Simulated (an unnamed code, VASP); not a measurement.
## One calculation of Si2Ge3, two programs

INCAR

```
PREC = Accurate
ENCUT = 520
EDIFF = 1E-6
ISMEAR = 0
SIGMA = 0.2
LREAL = False
LASPH = True
NELM = 100
ALGO = Normal
ISIF = 2
LWAVE = False
LCHARG = False
GGA = PE
NBANDS = 61
```

File KPOINTS:

```
regular mesh
0
Gamma
  8 6 2
```

The input POSCAR:

```
Si2Ge3
1.0
    2.6751613343      0.0000000000      0.0000000000
    0.0000000000      4.2162714193      0.0000000000
    0.0000000000      0.0000000000     17.5310653890
Si Ge
4 6
Direct
    1.0000000000      0.5000000000      0.1817199613
    0.0000000000      0.5000000000      0.6817199613
    0.0000000000      0.5000000000      0.3182800387
    0.0000000000      0.5000000000      0.8182800387
    0.5000000000      0.5000000000      0.5000000000
    0.5000000000      0.5000000000      1.0000000000
    0.0000000000      0.0000000000      0.3975390160
    0.0000000000      1.0000000000      0.8975390160
    1.0000000000      1.0000000000      0.1024609840
    1.0000000000      1.0000000000      0.6024609840
```

Input for the unnamed code:

```yaml
crystal:
  lattice:
    - [2.6751613343, 0.0, 0.0]
    - [0.0, 4.2162714193, 0.0]
    - [0.0, 0.0, 17.531065389]
  atoms:
    - { symbol: Si, position: [1.0, 0.5, 0.1817199613] }
    - { symbol: Si, position: [0.0, 0.5, 0.6817199613] }
    - { symbol: Si, position: [0.0, 0.5, 0.3182800387] }
    - { symbol: Si, position: [0.0, 0.5, 0.8182800387] }
    - { symbol: Ge, position: [0.5, 0.5, 0.5] }
    - { symbol: Ge, position: [0.5, 0.5, 1.0] }
    - { symbol: Ge, position: [0.0, 0.0, 0.397539016] }
    - { symbol: Ge, position: [0.0, 1.0, 0.897539016] }
    - { symbol: Ge, position: [1.0, 1.0, 0.102460984] }
    - { symbol: Ge, position: [1.0, 1.0, 0.602460984] }
basis:
  ecutwfc: 420
kpoints:
  mp_grid: { grid: [8, 6, 2] }
hamiltonian:
  xc: pbe
scf:
  occupations: { method: gaussian, width: 0.2 }
  lower_state_search: "off"
output:
  forces: true
  stress: true
  eigenvalues: true
```

Alike in both runs: task single point; functional PBE; k mesh 8 × 6 × 2; occupations gaussian, width 0.2 eV; no spin polarisation.

|  | VASP | unnamed code |
| --- | --- | --- |
| version | VASP 6.6.1 | unnamed code |
| potentials or method | VASP PAW PBE potentials, release 64 (Si, Ge_d) | scalar-relativistic, plane waves, PAW |
| plane-wave cutoff (eV) | 520 | 420 |
| valence electrons in the cell | 100 | 100 |

VASP gave:

| Quantity | Value |
| --- | --- |
| gap on the k mesh at the Fermi level (eV) | none |
| pressure (GPa) | 0.3 |
| traceless stress, the component that is largest in VASP (GPa) | 1.30 |
| rms of the force components (eV/Å) | 0.060 |

Problem. Which values does the unnamed code return?

Solution. gap on the k mesh at the Fermi level (eV): none; pressure (GPa): 0.3; traceless stress, the component that is largest in VASP (GPa): 1.27; rms of the force components (eV/Å): 0.060.

Atom by atom the forces differ by 0.001 eV/Å (rms over components). A gap of «none» marks a metal or a gap that the smearing closes. The functional is the same, so the differences come from potentials, cutoffs and numerics.

Cost of the runs:

|  | unnamed code | VASP |
| --- | --- | --- |
| wall time | 19 s | not given |
| run on | 1 thread | 1 core |
| processor | Arm Neoverse V2 | Intel Xeon Platinum 8259CL (Skylake/Cascade Lake) |
| launch command | `dft run input.yaml --threads 1 --pin off --max-ram 2560MiB --backend cpu --events-out ev --progress --plain --runs-dir out` | `mpirun -np 1 vasp_std > vasp.out` |

Each run was timed once on a shared host, so it is rough. A time includes anything else that the run computed. The unnamed code was a development build.
